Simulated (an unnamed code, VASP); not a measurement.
Hf4Br: VASP beside the unnamed code

```
Hf Br
1.0
     4.13323   -4.26307    0.00000
     4.13323    4.26307    0.00000
     0.00000    0.00000    3.30947
Hf Br
4 1
Direct
  0.73324 0.26676 0.50000
  0.26676 0.73324 0.50000
  0.31347 0.31347 0.00000
  0.68653 0.68653 0.00000
  0.00000 0.00000 0.00000
```

Change from the starting cell: species swapped into the OsCl4 type (Cmmm, No. 65).

Alike in both runs: functional PBE; k mesh 6 × 6 × 12; occupations gaussian, width 0.1 eV; no spin polarisation.

The unnamed code relaxed the structure, and its values are those at the end. VASP's run is a single point on that final structure, the one shown.

|  | VASP | unnamed code |
| --- | --- | --- |
| version | VASP 6.6.1 | unnamed code |
| potentials or method | VASP PAW PBE potentials, release 64 (Hf_pv, Br) | scalar-relativistic, plane waves, PAW |
| plane-wave cutoff (eV) | 520 | 420 |
| valence electrons in the cell | 47 | 111 |

|  | VASP | unnamed code | unnamed code less VASP |
| --- | --- | --- | --- |
| gap on the k mesh at the Fermi level (eV) | none | none | - |
| pressure (GPa) | -0.5 | 0.0 | +0.45 |
| rms of the force components (eV/Å) | 0.013 | 0.001 | -0.0122 |

A gap of «none» marks a metal or a gap that the smearing closes. With one functional, cell and mesh, what is left measures potentials, basis and numerics. VASP's potentials hold 47 valence electrons a cell and the unnamed code's 111, so a difference there can come from the potentials and not from the codes.

Neither program's run includes spin-orbit coupling.

Run times:

|  | VASP | unnamed code |
| --- | --- | --- |
| wall time | not given | 8.4 min |
| run on | 1 core | 1 thread |
| processor | Intel Xeon Platinum 8259CL (Skylake/Cascade Lake) | Intel Xeon at 2.5 GHz (Skylake/Cascade Lake) |
| launch command | `mpirun -np 1 vasp_std > vasp.out` | `dft run input.yaml --threads 1 --pin off --max-ram 2560MiB --backend cpu --events-out ev --progress --plain --runs-dir out` |

Each time is that of a single run on a host shared with other jobs, which can slow it. The unnamed code's time covers its whole relaxation, of 6 steps. The unnamed code was a development build.
